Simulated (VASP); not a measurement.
Runs of VASP 6.6.1 on AlN. Symmetry: Fm-3m, No. 225, cubic system. The conventional cell has a = 4.038 Å, b = 4.038 Å, c = 4.038 Å, α = 90.00°, β = 90.00°, γ = 90.00°. Within 2.7 Å of Al (site symmetry m-3m) lie 6 N at 2.02 Å. Within 2.7 Å of N (site symmetry m-3m) lie 6 Al at 2.02 Å. 

```tsv
task	level	potentials or basis	k mesh	cutoff (eV)	GW scheme	GW iterations	cutoff of the response function	frequency points	empty bands	gap on the mesh (eV)	pressure (GPa)
single point	r2SCAN	VASP PAW PBE potentials, release 64 (Al, N)	4 × 4 × 4	660	-	-	-	-	-	5.48	-0.5
single point	PBE	VASP PAW PBE potentials, release 64 (Al, N)	6 × 6 × 6	600	-	-	-	-	-	(a)	6.0
single point	PBE	VASP PAW PBE potentials, release 64 (Al, N)	12 × 12 × 12	600	-	-	-	-	-	(b)	6.0
single point	r2SCAN	VASP PAW PBE potentials, release 64 (Al, N)	6 × 6 × 6	660	-	-	-	-	-	5.52	-0.7
```

Alike in all rows: no spin polarisation; cell as given; smearing gaussian 0.01 eV.

Task: Fill in the values left out.

Result: (a) 4.64; (b) 4.65.

Caveats: some runs use coarse meshes; the PAW data sets were made with another functional, which shifts forces and pressure a little (some runs).

A k mesh can miss the band edges.

Wall time of the runs with 2 atoms in the input: PBE single point (2 runs), 4.1 to 6.9 s each; r2SCAN single point (2 runs), 10 to 15 s each. They ran on one MPI rank of Intel Xeon Platinum 8488C (Sapphire Rapids). Launch command: `mpirun -np 1 vasp_std > vasp.out`. Each time covers all that its run computed. The hosts were shared with other jobs, which can slow a run.
